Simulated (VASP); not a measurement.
Set up this calculation in VASP 6.6.1, as the native input.

```yaml
Task: single point
Functional: PBEsol
Potentials_or_basis: VASP PAW PBE potentials, release 64 (In_d, As)
Cutoff: 500 eV
k_mesh: 10 × 10 × 10
Occupations: gaussian, width 0.02 eV
Spin: no spin polarisation
Dipole_correction: no
Further_INCAR_settings: ALGO = Normal; EDIFF = 1e-06; NBANDS = 16
```

The structure of InAs lies in POSCAR:

```
InAs
1.0
    0.0000000000      2.8422707616      2.8422707616
    2.8422707616      0.0000000000      2.8422707616
    2.8422707616      2.8422707616      0.0000000000
In As
1 1
Direct
    0.0000000000      0.0000000000      0.0000000000
    0.2500000000      0.2500000000      0.2500000000
```

The input as run:

INCAR

```
SYSTEM = InAs
ALGO     = Normal         ! electronic algorithm
EDIFF    = 1E-6           ! SCF threshold, eV
ENCUT    = 500            ! plane-wave cutoff, eV
GGA      = PS             ! functional
GGA_COMPAT= .False.      
ISIF     = 2              ! what is computed and relaxed
ISMEAR   = 0              ! smearing method
LASPH    = .True.         ! aspherical terms in the spheres
LCHARG   = .True.         ! write CHGCAR
LELF     = .True.         ! ELF
LREAL    = .False.        ! projectors in reciprocal space
LVHAR    = .True.       
LWAVE    = .False.        ! write WAVECAR
NBANDS   = 16             ! bands
NELM     = 120            ! most SCF steps
PREC     = Accurate       ! precision mode
SIGMA    = 0.02           ! smearing width, eV
```

KPOINTS

```
k-points
0
Gamma
  10 10 10
  0 0 0
```

Potentials or basis: VASP PAW PBE potentials, release 64 (In_d, As).

Run with:

```bash
$ cat potpaw_PBE.64/In_d/POTCAR potpaw_PBE.64/As/POTCAR > POTCAR
$ mpirun -np 1 vasp_std > vasp.out
```

Results of the run:

- Pressure: 18.7 GPa
- Band gap on the k mesh: 0.65 eV

Caveat: the cell stands under pressure; semilocal functionals underestimate gaps, and a narrow one can read as zero; the PAW data sets were made with another functional, which shifts forces and pressure a little; spin-orbit coupling is left out, which moves the levels of the heavy elements.

Run time: 51 s on 1 thread of Intel Xeon 8481C (shared host), peak memory 0.19 GiB.
